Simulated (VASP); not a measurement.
Here is a VASP 6.6.1 calculation.

INCAR

```
ALGO = Normal
EDIFF = 1E-6
ENCUT = 520
GGA = PE
ISIF = 2
ISMEAR = 0
LASPH = True
LCHARG = False
LREAL = False
LWAVE = False
NBANDS = 56
NELM = 60
PREC = Accurate
SIGMA = 0.1
```

Contents of KPOINTS:

```
k-points
0
Gamma
  6 6 6
```

File POSCAR:

```
Ga5As2N3
1.0
   -1.8229405200      1.8229405200     12.8901360600
    1.8229405200     -1.8229405200     12.8901360600
    1.8229405200      1.8229405200    -12.8901360600
Ga As N
5 2 3
Direct
    0.6000000000      0.6000000000      0.0000000000
    0.2000000000      0.2000000000      0.0000000000
    0.8000000000      0.8000000000      0.0000000000
    0.4000000000      0.4000000000      0.0000000000
    0.0000000000      0.0000000000      0.0000000000
    0.9500000000      0.4500000000      0.5000000000
    0.5500000000      0.0500000000      0.5000000000
    0.1500000000      0.6500000000      0.5000000000
    0.7500000000      0.2500000000      0.5000000000
    0.3500000000      0.8500000000      0.5000000000
```

Potentials or basis: VASP PAW PBE potentials, release 64 (Ga_d, As, N).

Run with:

```console
$ cat potpaw_PBE.64/Ga_d/POTCAR potpaw_PBE.64/As/POTCAR potpaw_PBE.64/N/POTCAR > POTCAR
$ mpirun -np 1 vasp_std > vasp.out
```

Problem. What does it give for the band gap on the k mesh?

Solution. 0.35 eV.

Problem. Estimate the largest force.

Solution. 4.873 eV/Å.

Problem. Estimate the pressure.

Solution. 0.3 GPa.

Stress tensor (GPa, compression positive):
```
 0.79  0.00  0.00
 0.00  0.79  0.00
 0.00  0.00 -0.70
```

Caveat: semilocal functionals underestimate gaps, and a narrow one can read as zero; forces of over 1 eV/Å act on the atoms, so gaps and moduli don't describe the material at rest. A k mesh can miss the band edges.

Run time: the PBE single point behind this (10 atoms in its input) took 53 min on one MPI rank of Intel Xeon Platinum 8488C (Sapphire Rapids). The host was shared with other jobs, which can slow a run.
